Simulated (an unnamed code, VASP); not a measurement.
**One calculation of AlGaN2, two programs**

Contents of POSCAR:

```
AlGaN2
1.0
    3.1815252811      0.0000000000      0.0000000000
    0.0000000000      3.1815252811      0.0000000000
    0.0000000000      0.0000000000      4.3036267180
Al Ga N
1 1 2
Direct
    0.5000000000      0.5000000000      0.5000000000
    0.0000000000      0.0000000000      0.0000000000
    0.5000000000      0.0000000000      0.7390831718
    0.0000000000      0.5000000000      0.2609168282
```

File INCAR.step1:

```
PREC = Accurate ; ENCUT = 1460
ISMEAR = 0 ; SIGMA = 0.05
LREAL = False ; LASPH = True
NELM = 120 ; NBANDS = 21
GGA = PE ; ALGO = Normal
EDIFF = 1E-5 ; LWAVE = True
LCHARG = False ; GGA_COMPAT = False
```

INCAR.step2

```
PREC = Accurate ; ENCUT = 1460
EDIFF = 1E-6 ; ISMEAR = 0
SIGMA = 0.05 ; LREAL = False
LASPH = True ; NELM = 120
ALGO = Normal ; ISIF = 2
LWAVE = False ; LCHARG = True
METAGGA = R2SCAN ; LMIXTAU = True
LELF = True ; LVHAR = True
NBANDS = 21 ; ISTART = 1
GGA_COMPAT = False
```

File KPOINTS:

```
Automatic mesh
0
Gamma
  8 8 6
```

Input for the unnamed code:

```yaml
crystal:
  lattice:
    - [3.1815252811, 0.0, 0.0]
    - [0.0, 3.1815252811, 0.0]
    - [0.0, 0.0, 4.303626718]
  atoms:
    - { symbol: Al, position: [0.5, 0.5, 0.5] }
    - { symbol: Ga, position: [0.0, 0.0, 0.0] }
    - { symbol: "N", position: [0.5, 0.0, 0.7390831718] }
    - { symbol: "N", position: [0.0, 0.5, 0.2609168282] }
basis:
  ecutwfc: 500
kpoints:
  mp_grid: { grid: [8, 8, 6] }
hamiltonian:
  xc: r2scan
scf:
  occupations: { method: gaussian, width: 0.05 }
output:
  forces: true
  stress: true
  eigenvalues: true
```

Alike in both runs: task single point; functional r2SCAN; k mesh 8 × 8 × 6; occupations gaussian, width 0.05 eV; no spin polarisation.

|  | VASP | unnamed code |
| --- | --- | --- |
| version | VASP 6.6.1 | unnamed code |
| potentials or method | VASP PAW PBE potentials, release 64 (Al, Ga_d, N_h) | scalar-relativistic, plane waves, PAW |
| plane-wave cutoff (eV) | 1460 | 500 |
| valence electrons in the cell | 26 | 26 |

VASP gave:

| Item | Value |
| --- | --- |
| gap on the k mesh at the Fermi level (eV) | 3.42 |
| least direct gap on the mesh (eV) | 3.42 |
| pressure (GPa) | 0.1 |
| traceless stress, the component that is largest in VASP (GPa) | 3.42 |
| rms of the force components (eV/Å) | 0.064 |

Q: What did the unnamed code give for the same quantities?

A: gap on the k mesh at the Fermi level (eV): 3.41; least direct gap on the mesh (eV): 3.41; pressure (GPa): -0.2; traceless stress, the component that is largest in VASP (GPa): 3.39; rms of the force components (eV/Å): 0.028.

VASP's potentials were made for PBE, not for r2SCAN. Atom by atom the forces differ by 0.036 eV/Å (rms over components).

Cost of the runs:

|  | unnamed code | VASP |
| --- | --- | --- |
| wall time | 23 s | not given |
| run on | 1 thread | 1 core |
| processor | Intel Xeon at 2.5 GHz (Skylake/Cascade Lake) | Intel Xeon Platinum 8259CL (Skylake/Cascade Lake) |
| launch command | `dft run input.yaml --threads 1 --pin off --max-ram 2560MiB --backend cpu --events-out ev --progress --plain --runs-dir out` | `mpirun -np 1 vasp_std > vasp.out` |

Each time is that of a single run on a shared host, so it is rough. A run may also have computed things that aren't shown. The unnamed code was a development build. These times show the scale of the cost.
